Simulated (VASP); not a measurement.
# SiHgRh: relaxation of cell and atoms with PBE

SiHgRh:

```
CELL_PARAMETERS angstrom
4.22284 0.00000 0.00000
0.00000 4.22284 0.00000
0.00000 0.00000 6.08446
ATOMIC_POSITIONS crystal
Si 0.00000 0.50000 0.32757
Si 0.50000 0.00000 0.67243
Hg 0.00000 0.50000 0.63062
Hg 0.50000 0.00000 0.36938
Rh 0.00000 0.50000 0.00966
Rh 0.50000 0.00000 0.99034
```

The cell was generated, and may not be a known phase.

```yaml
Program: VASP 6.6.1
Task: relaxation of cell and atoms
Functional: PBE
Potentials_or_basis: VASP PAW PBE potentials, release 64 (Si, Hg, Rh_pv)
Cutoff: 600 eV
k_mesh: 4 × 4 × 4
Occupations: gaussian, width 0.1 eV
Spin: no spin polarisation
Dipole_correction: no
Further_INCAR_settings: ALGO = Normal; EDIFF = 1e-06; IBRION = 2; EDIFFG = -0.04; NSW = 90; ISIF = 3
```

- Relaxed volume: 17.88 Å³/atom
- Relaxed cell: a = 3.357 Å, b = 3.357 Å, c = 9.519 Å, α = 90.00°, β = 90.00°, γ = 90.00°
- Space group after relaxing (to 0.1 Å): P4/nmm (No. 129)
- Energy gained by relaxing: 2671.6 meV/atom
- Ionic steps: 84
- Pressure after relaxing: -0.1 GPa
- Largest force after relaxing: 0.038 eV/Å
- Band gap on the k mesh: zero (bands 31 and 32 overlap by 2.39 eV)

Forces on the atoms (eV/Å):
```
Si   0.000  0.000 -0.037
Si   0.000  0.000  0.037
Hg   0.000  0.000  0.038
Hg   0.000  0.000 -0.038
Rh   0.000  0.000 -0.023
Rh   0.000  0.000  0.023
```

Stress tensor (GPa, compression positive):
```
-0.08  0.00  0.00
 0.00 -0.08  0.00
 0.00  0.00 -0.01
```

Step by step:
```
step  energy change (eV)  largest force (eV/Å)  pressure (GPa)  volume (Å³)
   1              0.0000               13.3779           58.57       108.50
   4            -10.3705                1.2668           -4.75       156.11
   7            -11.8432                1.3538            3.72       127.42
  10            -12.0750                0.3025           -1.09       131.97
  13            -12.0997                0.3155            0.10       130.81
  16            -12.1264                0.1341           -0.73       131.17
  19            -12.1354                0.2426            0.50       129.12
  22            -12.1627                0.1825            0.25       127.18
  25            -12.1881                0.1178            0.12       123.98
  28            -12.2081                0.2686           -1.01       123.82
  31            -12.2267                0.2797            2.32       113.57
  34            -12.2564                0.3648            0.01       116.42
  37            -12.2768                0.2083           -0.88       118.19
  40            -12.2830                0.3251           -1.53       119.29
  43            -12.3411                0.7576           -1.46       119.17
  46            -12.4994                3.7009            2.16       118.15
  49            -12.5918                2.5230            0.16       118.52
  52            -12.6168                2.5332            0.26       118.47
  55            -12.8698                3.5602            0.69       118.07
  58            -13.0131                3.7160            2.74       117.75
  61            -13.1112                3.7462            3.02       117.77
  64            -13.8673                1.6817           -1.92       118.70
  67            -14.4681                0.9503           -8.77       120.88
  70            -14.7543                3.0064           14.50        98.99
  73            -15.2780                2.0303            2.84       105.75
  76            -15.7782                0.9509            6.00       102.81
  79            -16.0164                0.2670           -0.71       107.56
  82            -16.0294                0.0520            0.15       107.03
  84            -16.0299                0.0384           -0.06       107.25
```

Final structure:
```xyz
6
Lattice="3.3567 0.0000 0.0000 0.0000 3.3567 0.0000 0.0000 0.0000 9.5188" Properties=species:S:1:pos:R:3 pbc="T T T"
Si    0.0000    1.6783    1.5095
Si    1.6783    3.3567    8.0093
Hg    0.0000    1.6783    5.7515
Hg    1.6783    3.3567    3.7673
Rh    0.0000    1.6783    8.5673
Rh    1.6783    3.3567    0.9515
```

Levels at points of the mesh, in eV from the Fermi level:
```tsv
k point	band 27	band 28	band 29	band 30	band 31	band 32	band 33	band 34	band 35	band 36
(0.00, 0.00, 0.00)	-2.01	-2.01	-2.00	-1.99	0.50	1.37	1.37	3.95	3.95	4.58
(0.50, 0.00, 0.00)	-1.70	-1.70	-1.63	-1.63	-0.87	-0.87	1.89	1.89	3.27	3.27
(0.50, 0.50, 0.00)	-1.00	-1.00	-0.59	-0.59	-0.40	-0.40	1.02	1.02	1.71	1.71
(0.00, 0.00, 0.50)	-2.08	-2.06	-2.06	-1.99	1.37	1.45	1.45	3.77	3.83	3.83
(0.50, 0.00, 0.50)	-1.63	-1.63	-1.41	-1.41	-1.02	-1.02	0.75	0.75	5.14	5.14
(0.50, 0.50, 0.50)	-1.00	-1.00	-0.62	-0.62	-0.40	-0.40	0.61	0.61	2.19	2.19
```

Run time: 36 min on 1 thread of Intel(R) Xeon(R) 6975P-C (Granite Rapids) (shared host), peak memory 0.32 GiB.

Caveat: the k points lie up to 0.47 Å⁻¹ apart in the final cell, too coarse for converged energies and pressures of a metal; a cell axis changed by over 15 % at a fixed basis, so the end point is rough; spin-orbit coupling is left out, which moves the levels of the heavy elements.
